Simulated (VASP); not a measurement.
Wanted: the native input for a VASP 6.6.1 run.

```yaml
Task: single point
Functional: PBE
Dispersion: D3(BJ)
Potentials_or_basis: VASP PAW PBE potentials, release 64 (Al, N)
Cutoff: 520 eV
k_mesh: 9 × 9 × 1
Occupations: gaussian, width 0.02 eV
Spin: no spin polarisation
Dipole_correction: yes
Further_INCAR_settings: ALGO = Normal; EDIFF = 1e-06; NBANDS = 11; NELMDL = -8
```

The structure of AlN lies in POSCAR:

```
AlN
1.0
    2.9770000000      0.0000000000      0.0000000000
   -1.4885000000      2.5781576271      0.0000000000
    0.0000000000      0.0000000000     28.0000000000
Al N
1 1
Direct
    0.3333333333      0.6666666667      0.5153035714
    0.6666666667      0.3333333333      0.4846964286
```

The input as run:

INCAR

```
PREC = Accurate ; ENCUT = 520
EDIFF = 1E-6 ; ISMEAR = 0
SIGMA = 0.02 ; LREAL = False
LASPH = True ; NELM = 120
ALGO = Normal ; ISIF = 2
LWAVE = False ; LCHARG = False
LDIPOL = True ; IDIPOL = 3
DIPOL = 0.5 0.5 0.500 ; GGA = PE
IVDW = 12 ; NBANDS = 11
GGA_COMPAT = False ; NELMDL = -8
```

KPOINTS

```
regular mesh
0
Gamma
  9 9 1
```

Potentials or basis: VASP PAW PBE potentials, release 64 (Al, N).

Run with:

```console
$ cat potpaw_PBE.64/Al/POTCAR potpaw_PBE.64/N/POTCAR > POTCAR
$ mpirun -np 1 vasp_std > vasp.out
```

It gave:

| Item | Value |
| --- | --- |
| Largest force | 4.974 eV/Å |
| Band gap on the k mesh | zero (filled and empty bands touch) |
| Dispersion energy per atom | -0.100 eV |

It took 2 min on 1 thread of Intel Xeon 8481C, on a shared host, peak memory 0.34 GiB.
